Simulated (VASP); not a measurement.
Input of a VASP 6.6.1 run:

Contents of INCAR:

```
SYSTEM = CdSe
ALGO = Normal ; EDIFF = 1E-6
ENCUT = 520 ; GGA = PE
ISIF = 2 ; ISMEAR = -1
LASPH = .TRUE. ; LCHARG = .FALSE.
LREAL = .FALSE. ; LWAVE = .FALSE.
NBANDS = 26 ; NELM = 80
PREC = Accurate ; SIGMA = 0.02
```

File KPOINTS:

```
k-points
0
G
  12 12 4
  0 0 0
```

POSCAR

```
CdSe
1.0
    4.3407184386      0.0000000000      0.0000000000
   -2.1703592193      3.7591724385      0.0000000000
    0.0000000000      0.0000000000      7.0766648688
Cd Se
2 2
Direct
    0.3333333333      0.6666666667      0.0045236758
    0.6666666667      0.3333333333      0.5045236758
    0.3333333333      0.6666666667      0.3804763242
    0.6666666667      0.3333333333      0.8804763242
```

Potentials or basis: VASP PAW PBE potentials, release 64 (Cd, Se).

Run with:

```console
$ cat potpaw_PBE.64/Cd/POTCAR potpaw_PBE.64/Se/POTCAR > POTCAR
$ mpirun -np 1 vasp_std > vasp.out
```

Question: Predict the band gap on the k mesh.

Answer: 0.61 eV.

Question: Predict the pressure.

Answer: 1.7 GPa.

Caveat: semilocal functionals underestimate gaps, and a narrow one can read as zero.

The PBE single point behind this (4 atoms in its input) needed 1.9 min of wall time on one MPI rank of Intel Xeon Platinum 8488C (Sapphire Rapids). The host was shared, so the time is rough.
